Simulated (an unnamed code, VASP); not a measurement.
**Mg in VASP and in the unnamed code**

```
Mg
1.0
     0.00000    3.20689    3.20689
     3.20689    0.00000    3.20689
     3.20689    3.20689    0.00000
Mg
2
Cartesian
  0.8017 0.8017 0.8017
  5.6121 5.6121 5.6121
```

Alike in both runs: task single point; functional LDA; k mesh 9 × 9 × 9; occupations fermi-dirac, width 0.1 eV; no spin polarisation.

|  | VASP | unnamed code |
| --- | --- | --- |
| version | VASP 6.6.1 | unnamed code |
| potentials or method | VASP PAW LDA potentials, release 64 (Mg), cutoff 520 eV | plane waves (420 eV) with PAW, scalar-relativistic |
| valence electrons in the cell | 4 | 20 |

The unnamed code gave:

```
pressure (GPa) : 2.1
```

What did VASP give for the same quantities?

Pressure (GPa): 2.0.

LDA's correlation is that of Perdew and Zunger in VASP and of Perdew and Wang (1992) in the unnamed code. VASP's potentials hold 4 valence electrons a cell and the unnamed code's 20, so a difference there can come from the potentials and not from the codes.

How long it took:

- unnamed code: 0.54 s of wall time on 2 threads of an Intel Xeon Platinum 8559C (Emerald Rapids), started by `dft run input.yaml --threads 2 --pin off --max-ram 5120MiB --backend cpu --events-out ev --progress --plain --runs-dir out`.

Each run was timed once on a host shared with other jobs, which can slow it. A time includes anything else that the run computed. The unnamed code was a development build. These times show the scale of the cost.
